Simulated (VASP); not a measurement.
Input of a VASP 6.6.1 run:

The input POSCAR:

```
B16P15
1.0
   -4.5480984036      4.5480984036     -4.5480984036
    4.5480984036      4.5480984036      4.5480984036
    4.5480984036     -4.5480984036     -4.5480984036
B P
16 15
Direct
   -0.0010420691     -0.0006525445     -0.0022254184
   -0.0000860311      0.2492028358      0.7488502178
   -0.0000865932      0.4998077574      0.4982382058
   -0.0010424148      0.7487317751      0.2483720025
    0.2488166329      0.0002474936      0.7488481973
    0.2243514739      0.2247379125      0.4737792857
    0.2488318720      0.4998170673      0.2493080423
    0.2505197265      0.7504145396     -0.0005454706
    0.4994264952      0.0002586216      0.4982342565
    0.4994314803      0.2492097439      0.2493041969
    0.4994410850      0.4998203051      0.0238604230
    0.4994321164      0.7747566013      0.7488464809
    0.7483615259     -0.0006555963      0.2483816101
    0.7500361230      0.2508715370     -0.0005499345
    0.7745413478      0.4998248864      0.7488444374
    0.7500367574      0.7504249356      0.4999056978
   -0.0005655135     -0.0001973778      0.7488500034
    0.0003378045      0.2521541184      0.5011990190
   -0.0005687813      0.4998064938      0.2488386553
   -0.0014633868      0.7512699412      0.0003019482
    0.2517772451      0.0007138972      0.5012035648
    0.2517877754      0.2521768117      0.2497656550
    0.2480167118      0.4998101168     -0.0035082929
    0.2480183425      0.7474403531      0.7488500689
    0.4994335434     -0.0001927329      0.2488457776
    0.4994241447      0.2483801301     -0.0035307952
    0.4994359510      0.7474395489      0.4974246475
    0.7508547072     -0.0011244631      0.0002738942
    0.7470689647      0.2483594900      0.7488427073
    0.7470798762      0.4998251498      0.4973948277
    0.7508522651      0.7512387130      0.2479025026
```

INCAR.step1

```
PREC     = Accurate       # precision mode
ENCUT    = 460            # plane-wave cutoff, eV
ISMEAR   = -1             # smearing method
SIGMA    = 0.01           # smearing width, eV
LREAL    = Auto         
LASPH    = True           # aspherical terms in the spheres
NELM     = 120            # most SCF steps
NBANDS   = 82             # bands
NELECT   = 122.0        
GGA      = PE             # functional
ALGO     = Normal         # electronic algorithm
EDIFF    = 1E-5           # SCF threshold, eV
LWAVE    = True           # write WAVECAR
LCHARG   = False          # write CHGCAR
GGA_COMPAT= False
```

INCAR.step2

```
PREC     = Accurate       # precision mode
ENCUT    = 460            # plane-wave cutoff, eV
EDIFF    = 1E-6           # SCF threshold, eV
ISMEAR   = -1             # smearing method
SIGMA    = 0.01           # smearing width, eV
LREAL    = Auto         
LASPH    = True           # aspherical terms in the spheres
NELM     = 120            # most SCF steps
ALGO     = Normal         # electronic algorithm
ISIF     = 2              # what is computed and relaxed
LWAVE    = False          # write WAVECAR
LCHARG   = False          # write CHGCAR
METAGGA  = R2SCAN         # meta-GGA
LMIXTAU  = True         
NBANDS   = 82             # bands
NELECT   = 122.0        
ISTART   = 1            
GGA_COMPAT= False
```

KPOINTS

```
Automatic mesh
0
Gamma
  1 1 1
  0.25 0.25 0.25
```

Potentials or basis: VASP PAW PBE potentials, release 64 (B, P).

The run is started by

```bash
$ cat potpaw_PBE.64/B/POTCAR potpaw_PBE.64/P/POTCAR > POTCAR
$ cp INCAR.step1 INCAR
$ mpirun -np 1 vasp_std > vasp.out
$ cp INCAR.step2 INCAR
$ mpirun -np 1 vasp_std > vasp.out
```

Q: Predict the largest force.

A: 0.049 eV/Å.

Forces in eV/Å, atoms in the order of the input:
```
B   -0.005 -0.006  0.005
B   -0.005  0.006 -0.004
B   -0.005  0.005 -0.006
B   -0.006 -0.006  0.007
B    0.005  0.009  0.007
B   -0.027 -0.026  0.025
B    0.006 -0.006 -0.006
B   -0.007  0.006 -0.004
B    0.008  0.005  0.006
B    0.006 -0.006 -0.005
B    0.027 -0.028 -0.027
B    0.029  0.029  0.027
B   -0.008 -0.006  0.007
B    0.006  0.006  0.009
B   -0.026  0.025 -0.027
B    0.005 -0.007 -0.006
P   -0.001 -0.001  0.003
P   -0.022  0.011 -0.014
P    0.000  0.000  0.001
P   -0.027 -0.011  0.010
P    0.011  0.012  0.020
P    0.010 -0.029 -0.010
P   -0.011  0.010 -0.019
P   -0.010  0.024 -0.012
P    0.000  0.000  0.002
P    0.024  0.011  0.010
P    0.026 -0.010 -0.010
P   -0.013 -0.011  0.022
P    0.011  0.027  0.009
P    0.010 -0.012 -0.027
P   -0.010 -0.024  0.010
```

Caveat: the k points lie up to 0.98 Å⁻¹ apart, too coarse for converged energies, forces and pressures; the cell carries a net charge on a neutralising background, which shifts energy and pressure; the PAW data sets were made with another functional, which shifts forces and pressure a little.

Time and hardware: the r2SCAN single point behind this (31 atoms in its input) took 4.5 min (wall time) on one MPI rank of Intel Xeon 8481C. The host was shared with other jobs.
